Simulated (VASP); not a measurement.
# Cr (Fd-3m) in VASP: notebook

The runs below take Cr through single point, with BLYP.

Everything below comes from runs of VASP 6.6.1. Logs are shortened: lines on timing, memory, paths and dates and some standing lists are left out, and cuts for length are marked.

### 1 The cell of the first run

The structure is cubic, space group Fd-3m (No. 227). Conventional cell: a = 5.107 Å, b = 5.107 Å, c = 5.107 Å, α = 90.00°, β = 90.00°, γ = 90.00°. Cr (site symmetry -43m) has 4 Cr at 2.21 Å within 2.9 Å.

### 2 Single point, BLYP (volume scaled by 0.96)

Input file INCAR:

```
SYSTEM = Cr
PREC = Accurate ; ENCUT = 520
EDIFF = 1E-6 ; ISMEAR = -1
SIGMA = 0.1 ; LREAL = .False.
LASPH = .True. ; NELM = 80
ALGO = Normal ; ISIF = 2
LWAVE = .False. ; LCHARG = .False.
GGA = B5 ; ALDAX = 1.0
AGGAX = 1.0 ; AGGAC = 1.0
ALDAC = 0.0 ; NBANDS = 19
```

Input file KPOINTS:

```
Automatic mesh
0
Gamma
  12 12 12
  0 0 0
```

Input file POSCAR:

```
Cr
1.0
    0.0000000000      2.5535551129      2.5535551129
    2.5535551129      0.0000000000      2.5535551129
    2.5535551129      2.5535551129      0.0000000000
Cr
2
Direct
    0.1250000000      0.1250000000      0.1250000000
    0.8750000000      0.8750000000      0.8750000000
```

Potentials or basis: VASP PAW PBE potentials, release 64 (Cr_pv).

Command:

```
cat potpaw_PBE.64/Cr_pv/POTCAR > POTCAR
mpirun -np 1 vasp_std > vasp.out
```

OUTCAR:

```text
SYSTEM = Cr
   PREC = Accurate
   ENCUT = 520
   EDIFF = 1E-6
   ISMEAR = -1
   LREAL = .False.
   LASPH = .True.
   NELM = 80
   ISIF = 2
   GGA = B5

 ion  position               nearest neighbor table
   1  0.125  0.125  0.125-   2 2.21   2 2.21   2 2.21   2 2.21
   2  0.875  0.875  0.875-   1 2.21   1 2.21   1 2.21   1 2.21

  LATTYP: Found a face centered cubic cell.
 ALAT       =     5.1071102258

  Lattice vectors:

 A1 = (   0.0000000000,   2.5535551129,   2.5535551129)
 A2 = (   2.5535551129,   0.0000000000,   2.5535551129)
 A3 = (   2.5535551129,   2.5535551129,   0.0000000000)

Analysis of symmetry for initial positions (statically):
=====================================================================
 Subroutine PRICEL returns:
 Original cell was already a primitive cell.

 Routine SETGRP: Setting up the symmetry group for a
 face centered cubic supercell.

 Subroutine GETGRP returns: Found 48 space group operations
 (whereof 12 operations were pure point group operations)
 out of a pool of 48 trial point group operations.

The static configuration has the point symmetry D_3d.
 The point group associated with its full space group is O_h .

Analysis of symmetry for dynamics (positions and initial velocities):
=====================================================================
 Subroutine PRICEL returns:
 Original cell was already a primitive cell.

 Routine SETGRP: Setting up the symmetry group for a
 face centered cubic supercell.

 Subroutine GETGRP returns: Found 48 space group operations
 (whereof 12 operations were pure point group operations)
 out of a pool of 48 trial point group operations.

The dynamic configuration has the point symmetry D_3d.
 The point group associated with its full space group is O_h .

 Subroutine INISYM returns: Found 48 space group operations
 (whereof 12 operations are pure point group operations),
 and found     1 'primitive' translations

----------------------------------------------------------------------------------------

                                     Primitive cell

  volume of cell :      33.3016

  direct lattice vectors                    reciprocal lattice vectors
     0.000000000  2.553555113  2.553555113    -0.195805447  0.195805447  0.195805447
     2.553555113  0.000000000  2.553555113     0.195805447 -0.195805447  0.195805447
     2.553555113  2.553555113  0.000000000     0.195805447  0.195805447 -0.195805447

  length of vectors
     3.611272273  3.611272273  3.611272273     0.339144982  0.339144982  0.339144982

  position of ions in fractional coordinates (direct lattice)
     0.125000000  0.125000000  0.125000000
     0.875000000  0.875000000  0.875000000

  ion indices of the primitive-cell ions
   primitive index   ion index
                 1           1
                 2           2

----------------------------------------------------------------------------------------

 KPOINTS: Automatic mesh

Automatic generation of k-mesh.
 Grid dimensions read from file:
 generate k-points for:   12   12   12

 Generating k-lattice:

  Cartesian coordinates                     Fractional coordinates (reciprocal lattice)
    -0.016317121  0.016317121  0.016317121     0.083333333  0.000000000  0.000000000
     0.016317121 -0.016317121  0.016317121     0.000000000  0.083333333  0.000000000
     0.016317121  0.016317121 -0.016317121     0.000000000  0.000000000  0.083333333

  Length of vectors
     0.028262082  0.028262082  0.028262082

  Shift w.r.t. Gamma in fractional coordinates (k-lattice)
     0.000000000  0.000000000  0.000000000

 Subroutine IBZKPT returns following result:
 ===========================================

 Found     72 irreducible k-points:

 Following reciprocal coordinates:
            Coordinates               Weight
  0.000000  0.000000  0.000000      1.000000
  0.083333  0.000000  0.000000      8.000000
  0.166667  0.000000  0.000000      8.000000
  0.250000  0.000000  0.000000      8.000000
  0.333333  0.000000  0.000000      8.000000
  0.416667  0.000000  0.000000      8.000000
[... 16 lines left out ...]
  0.500000  0.166667  0.000000     24.000000
 -0.416667  0.166667  0.000000     24.000000
 [... further k-points ...]
   k-points           NKPTS =     72   k-points in BZ     NKDIM =     72   number of bands    NBANDS=     19
   number of dos      NEDOS =    301   number of ions     NIONS =      2
   total plane-waves  NPLWV =  21952
   dimension x,y,z NGX =    28 NGY =   28 NGZ =   28
   dimension x,y,z NGXF=    56 NGYF=   56 NGZF=   56
   ions per type =               2
   NGX,Y,Z   is equivalent  to a cutoff of  12.89, 12.89, 12.89 a.u.
   NGXF,Y,Z  is equivalent  to a cutoff of  25.78, 25.78, 25.78 a.u.
 SYSTEM =  Cr
   PREC   = accura    normal or accurate (medium, high low for compatibility)
   ISTART =      0    job   : 0-new  1-cont  2-samecut
   ICHARG =      2    charge: 1-file 2-atom 10-const
   ISPIN  =      1    spin polarized calculation?
   LNONCOLLINEAR =      F non collinear calculations
   LSORBIT =      F    spin-orbit coupling
   LASPH  =      T    aspherical Exc in radial PAW
   ENCUT  =  520.0 eV  38.22 Ry    6.18 a.u.   6.71  6.71  6.71*2*pi/ulx,y,z
   NELM   =     80;   NELMIN=  2; NELMDL= -5     # of ELM steps
   EDIFF  = 0.1E-05   stopping-criterion for ELM
   LREAL  =      F    real-space projection
   EDIFFG = 0.1E-04   stopping-criterion for IOM
   NSW    =      0    number of steps for IOM
   IBRION =     -1    ionic relax: 0-MD 1-quasi-New 2-CG
   NFREE  =      0    steps in history (QN), initial steepest desc. (CG)
   ISIF   =      2    stress and relaxation
   ISYM   =      2    0-nonsym 1-usesym 2-fastsym
   POTIM  = 0.5000    time-step for ionic-motion
   TEBEG  =    0.0;   TEEND  =   0.0 temperature during run
   PSTRESS=    0.0 pullay stress
   NELECT =      24.0000    total number of electrons
   NUPDOWN=      -1.0000    fix difference up-down
   EMIN   =  10.00;   EMAX   =-10.00  energy-range for DOS
   EFERMI =   0.00;   METHOD = LEGACY
   ISMEAR =    -1;   SIGMA  =   0.10  broadening in eV -4-tet -1-fermi 0-gaus
   EFERMI_NEDOS =   21; number of points for ismear=-14 and -15
   IALGO  =     38    algorithm
   IMIX   =      4    mixing-type and parameters
     AMIX     =   0.40;   BMIX     =  1.00
     AMIX_MAG =   1.60;   BMIX_MAG =  1.00
  volume/ion in A,a.u.               =      16.65       112.37
  Fermi-wavevector in a.u.,A,eV,Ry     =   1.467766  2.773675 29.311515  2.154336
  Thomas-Fermi vector in A             =   2.583344
   LORBIT       =      0    0 simple, 1 ext, 2 COOP (PROOUT), +10 PAW based schemes
   GGA     = B5    functional components
   LHFCALC =     F    Hartree Fock is set to
   AEXX    =    0.0000 exact exchange contribution
   IVDW    =     0    specifies the selected vdW correction
   LEPSILON=     F    determine dielectric tensor
   LRPA    =     F    only Hartree local field effects (RPA)
 non-spin polarized calculation
  energy-cutoff  :      520.00
  volume of cell :       33.30
 maximum number of plane-waves:       934
   NGX = 13   NGY = 13   NGZ = 13

 number of electron      24.0000006 magnetization

 Free energy of the ion-electron system (eV)
  ---------------------------------------------------
  ext. energy  EPLUGINS =         0.00000000
  ---------------------------------------------------
  free energy    TOTEN  =       -13.23931330 eV

  energy without entropy =      -13.10691041  energy(sigma->0) =      -13.17311186

 E-fermi :   6.6977     XC(G=0): -10.6728

 val. band max:        6.6962534327   @ k =  -0.1667   0.2500   0.0833
 cond. band min:       6.7092244340   @ k =  -0.3333   0.3333   0.0833
 fundamental gap:      0.0129710013
 Fermi energy:         6.6977359376

 k-point     1 :       0.0000    0.0000    0.0000
  band No.  band energies     occupation
      1     -35.8250      2.00000
      2     -35.8250      2.00000
      3     -35.8250      2.00000
      4     -35.0320      2.00000
      5     -35.0320      2.00000
      6     -35.0320      2.00000
[... 11 lines left out ...]
     18      14.6904      0.00000
     19      14.6905      0.00000

 k-point     2 :       0.0833    0.0000    0.0000
  band No.  band energies     occupation
      1     -35.8322      2.00000
      2     -35.8322      2.00000
      3     -35.8253      2.00000
      4     -35.0332      2.00000
      5     -35.0247      2.00000
      6     -35.0247      2.00000
[... 11 lines left out ...]
     18      14.6904      0.00000
     19      14.6905      0.00000

 k-point     3 :       0.1667    0.0000    0.0000
  band No.  band energies     occupation
      1     -35.8511      2.00000
      2     -35.8511      2.00000
      3     -35.8263      2.00000
      4     -35.0362      2.00000
      5     -35.0055      2.00000
      6     -35.0055      2.00000
[... 11 lines left out ...]
     18      14.6904      0.00000
     19      14.6906      0.00000

 k-point     4 :       0.2500    0.0000    0.0000
  band No.  band energies     occupation
      1     -35.8757      2.00000
      2     -35.8757      2.00000
      3     -35.8283      2.00000
      4     -35.0397      2.00000
      5     -34.9805      2.00000
      6     -34.9805      2.00000
[... 11 lines left out ...]
     18      14.4700      0.00000
     19      14.6906      0.00000

 k-point     5 :       0.3333    0.0000    0.0000
  band No.  band energies     occupation
      1     -35.8989      2.00000
      2     -35.8989      2.00000
      3     -35.8309      2.00000
      4     -35.0425      2.00000
      5     -34.9569      2.00000
      6     -34.9569      2.00000
[... 11 lines left out ...]
     18      12.6372      0.00000
     19      14.6905      0.00000

 k-point     6 :       0.4167    0.0000    0.0000
  band No.  band energies     occupation
      1     -35.9152      2.00000
      2     -35.9152      2.00000
      3     -35.8332      2.00000
      4     -35.0440      2.00000
      5     -34.9403      2.00000
      6     -34.9403      2.00000
[... 11 lines left out ...]
     18      11.2266      0.00000
     19      14.6905      0.00000

 k-point     7 :       0.5000    0.0000    0.0000
  band No.  band energies     occupation
      1     -35.9210      2.00000
      2     -35.9210      2.00000
      3     -35.8342      2.00000
      4     -35.0445      2.00000
      5     -34.9343      2.00000
      6     -34.9343      2.00000
[... 11 lines left out ...]
     18      10.6429      0.00000
     19      14.6906      0.00000

 k-point     8 :       0.0833    0.0833    0.0000
  band No.  band energies     occupation
      1     -35.8408      2.00000
      2     -35.8408      2.00000
      3     -35.8122      2.00000
      4     -35.0468      2.00000
      5     -35.0160      2.00000
      6     -35.0160      2.00000
[... 256 lines left out ...]
 k-point    20 :       0.2500    0.1667    0.0000
  band No.  band energies     occupation
      1     -35.9079      2.00000
      2     -35.9062      2.00000
      3     -35.7520      2.00000
      4     -35.1153      2.00000
      5     -34.9501      2.00000
      6     -34.9493      2.00000
[... 11 lines left out ...]
     18      14.6905      0.00000
     19      14.7319      0.00000

 k-point    21 :       0.3333    0.1667    0.0000
  band No.  band energies     occupation
      1     -35.9385      2.00000
      2     -35.9287      2.00000
      3     -35.7333      2.00000
      4     -35.1364      2.00000
      5     -34.9272      2.00000
      6     -34.9208      2.00000
[... 11 lines left out ...]
     18      13.8036      0.00000
     19      14.6907      0.00000

 k-point    22 :       0.4167    0.1667    0.0000
  band No.  band energies     occupation
      1     -35.9678      2.00000
      2     -35.9435      2.00000
      3     -35.7191      2.00000
      4     -35.1518      2.00000
      5     -34.9121      2.00000
      6     -34.8943      2.00000
[... 11 lines left out ...]
     18      12.0703      0.00000
     19      14.6906      0.00000

 k-point    23 :       0.5000    0.1667    0.0000
  band No.  band energies     occupation
      1     -35.9891      2.00000
      2     -35.9472      2.00000
      3     -35.7128      2.00000
      4     -35.1584      2.00000
      5     -34.9081      2.00000
      6     -34.8753      2.00000
[... 11 lines left out ...]
     18      10.8329      0.00000
     19      14.6907      0.00000

 k-point    24 :      -0.4167    0.1667    0.0000
  band No.  band energies     occupation
      1     -35.9970      2.00000
      2     -35.9392      2.00000
      3     -35.7175      2.00000
      4     -35.1533      2.00000
      5     -34.9160      2.00000
      6     -34.8682      2.00000
[... 11 lines left out ...]
     18      10.6744      0.00000
     19      14.6906      0.00000

 [... further k-points ...]
[... 5 lines left out ...]
  --------------------------------------------------------------------------------------
  -------------------------------------------------------------------------------------
  Total        0.8982111      0.8982111      0.8982111      0.0000000     -0.0000000      0.0000000
  in kB       43.2138822     43.2138822     43.2138822      0.0000000     -0.0000000      0.0000000
  external PRESSURE =      43.2138822 kB  Pullay stress =       0.0000000 kB

 VOLUME and BASIS-vectors are now :
 -----------------------------------------------------------------------------
  energy-cutoff  :      520.00
  volume of cell :       33.30
      direct lattice vectors                 reciprocal lattice vectors
     0.000000000  2.553555113  2.553555113    -0.195805447  0.195805447  0.195805447
     2.553555113  0.000000000  2.553555113     0.195805447 -0.195805447  0.195805447
     2.553555113  2.553555113  0.000000000     0.195805447  0.195805447 -0.195805447

 POSITION                                       TOTAL-FORCE (eV/Angst)
 -----------------------------------------------------------------------------------
      0.63839      0.63839      0.63839        -0.000000     -0.000000     -0.000000
      4.46872      4.46872      4.46872         0.000000      0.000000      0.000000
 -----------------------------------------------------------------------------------
    total drift:                                0.000000     -0.000000     -0.000000

  FREE ENERGIE OF THE ION-ELECTRON SYSTEM (eV)
  ---------------------------------------------------
  free  energy   TOTEN  =       -13.2393133026 eV

  energy  without entropy=      -13.1069104099  energy(sigma->0) =      -13.17311186
```

Wall time 22 s (1 thread of Intel Xeon 6975P-C (Granite Rapids), shared host); peak memory 0.17 GiB.

What came out:

* Free energy: -13.2393 eV
* Pressure: 4.3 GPa
* Band gap on the k mesh: zero (band 12 reaches 6.95 eV, above the bottom of band 13 at 6.51 eV)

Levels at points of the mesh, in eV from the Fermi level:
```csv
k point,band 10,band 11,band 12,band 13,band 14,band 15
"(0.00, 0.00, 0.00)",-1.07,-1.07,-1.07,1.02,1.02,1.02
"(0.50, 0.00, 0.00)",-1.42,-1.10,-1.10,0.05,1.79,1.79
"(0.50, 0.50, 0.00)",-1.01,-0.09,-0.09,0.74,0.74,2.91
```

Caveat: the cell differs from its parent crystal (volume scaled by 0.96); the PAW data sets were made with another functional, which shifts forces and pressure a little; the run has no spin polarisation. Spin polarisation is off, so any magnetic state and its effect on volume and gap are missing.

### 3 Single point, BLYP

This run uses another cell than the first one, of 17.34 Å³/atom, 1.042 times its volume.

Input file INCAR:

```
AGGAC = 1.0
AGGAX = 1.0
ALDAC = 0.0
ALDAX = 1.0
ALGO = Normal
EDIFF = 1E-6
ENCUT = 520
GGA = B5
ISIF = 2
ISMEAR = -1
LASPH = T
LCHARG = F
LREAL = F
LWAVE = F
NBANDS = 19
NELM = 60
PREC = Accurate
SIGMA = 0.1
```

Input file KPOINTS:

```
k-points
0
Gamma
  12 12 12
```

Input file POSCAR:

```
Cr
1.0
    0.0000000000      2.5885396673      2.5885396673
    2.5885396673      0.0000000000      2.5885396673
    2.5885396673      2.5885396673      0.0000000000
Cr
2
Direct
    0.1250000000      0.1250000000      0.1250000000
    0.8750000000      0.8750000000      0.8750000000
```

Potentials or basis: VASP PAW PBE potentials, release 64 (Cr_pv).

Command:

```
cat potpaw_PBE.64/Cr_pv/POTCAR > POTCAR
mpirun -np 1 vasp_std > vasp.out
```

It took 22 s on 1 thread of Intel Xeon 6975P-C (Granite Rapids), shared host; peak memory 0.17 GiB.

The run converged. Its results:

```
Free energy            : -13.2588 eV
Pressure               : 0.2 GPa
Band gap on the k mesh : zero (band 12 reaches 6.50 eV, above the bottom of band 13 at 6.11 eV)
```

Levels at points of the mesh, in eV from the Fermi level:
```csv
k point,band 8,band 9,band 10,band 11,band 12,band 13,band 14,band 15,band 16,band 17
"(0.00, 0.00, 0.00)",-1.41,-1.41,-1.01,-1.01,-1.01,0.99,0.99,0.99,2.96,2.96
"(0.50, 0.00, 0.00)",-1.66,-1.31,-1.31,-1.03,-1.03,0.02,1.72,1.72,2.58,2.58
"(0.50, 0.50, 0.00)",-2.34,-0.94,-0.94,-0.15,-0.15,0.74,0.74,2.79,2.79,3.94
```

Caveat: the PAW data sets were made with another functional, which shifts forces and pressure a little; the run has no spin polarisation. Spin polarisation is off, so any magnetic state and its effect on volume and gap are missing.

### 4 Single point, BLYP (volume scaled by 1.04)

Input file INCAR:

```
SYSTEM = Cr
PREC     = Accurate       ! precision mode
ENCUT    = 520            ! plane-wave cutoff, eV
EDIFF    = 1E-6           ! SCF threshold, eV
ISMEAR   = -1             ! smearing method
SIGMA    = 0.1            ! smearing width, eV
LREAL    = .FALSE.        ! projectors in reciprocal space
LASPH    = .TRUE.         ! aspherical terms in the spheres
NELM     = 100            ! most SCF steps
ALGO     = Normal         ! electronic algorithm
ISIF     = 2              ! what is computed and relaxed
LWAVE    = .FALSE.        ! write WAVECAR
LCHARG   = .TRUE.         ! write CHGCAR
GGA      = B5             ! functional
ALDAX    = 1.0          
AGGAX    = 1.0          
AGGAC    = 1.0          
ALDAC    = 0.0          
LELF     = .TRUE.         ! ELF
LVHAR    = .TRUE.       
NBANDS   = 19             ! bands
```

Input file KPOINTS:

```
Automatic mesh
0
G
  12 12 12
  0 0 0
```

Input file POSCAR:

```
Cr
1.0
    0.0000000000      2.6226033061      2.6226033061
    2.6226033061      0.0000000000      2.6226033061
    2.6226033061      2.6226033061      0.0000000000
Cr
2
Direct
    0.1250000000      0.1250000000      0.1250000000
    0.8750000000      0.8750000000      0.8750000000
```

Command:

```
cat potpaw_PBE.64/Cr_pv/POTCAR > POTCAR
mpirun -np 1 vasp_std > vasp.out
```

Wall time 23 s (1 thread of Intel Xeon 6975P-C (Granite Rapids), shared host); peak memory 0.18 GiB.

The run converged. Its results:

```yaml
Free_energy: -13.2458 eV
Pressure: -3.2 GPa
Band_gap_on_the_k_mesh: zero (band 12 reaches 6.11 eV, above the bottom of band 13 at 5.74 eV)
```

Levels at points of the mesh, in eV from the Fermi level:
```
           k point  band 9  band 10  band 11  band 12  band 13  band 14  band 15  band 16
(0.00, 0.00, 0.00)   -1.31    -0.96    -0.96    -0.96     0.96     0.96     0.96     2.83
(0.50, 0.00, 0.00)   -1.21    -1.21    -0.97    -0.97    -0.02     1.66     1.66     2.47
(0.50, 0.50, 0.00)   -0.89    -0.89    -0.21    -0.21     0.74     0.74     2.67     2.67
```

Caveat: the cell differs from its parent crystal (volume scaled by 1.04); the PAW data sets were made with another functional, which shifts forces and pressure a little; the run has no spin polarisation. Spin polarisation is off, so any magnetic state and its effect on volume and gap are missing.

[end of part 1 of 2]
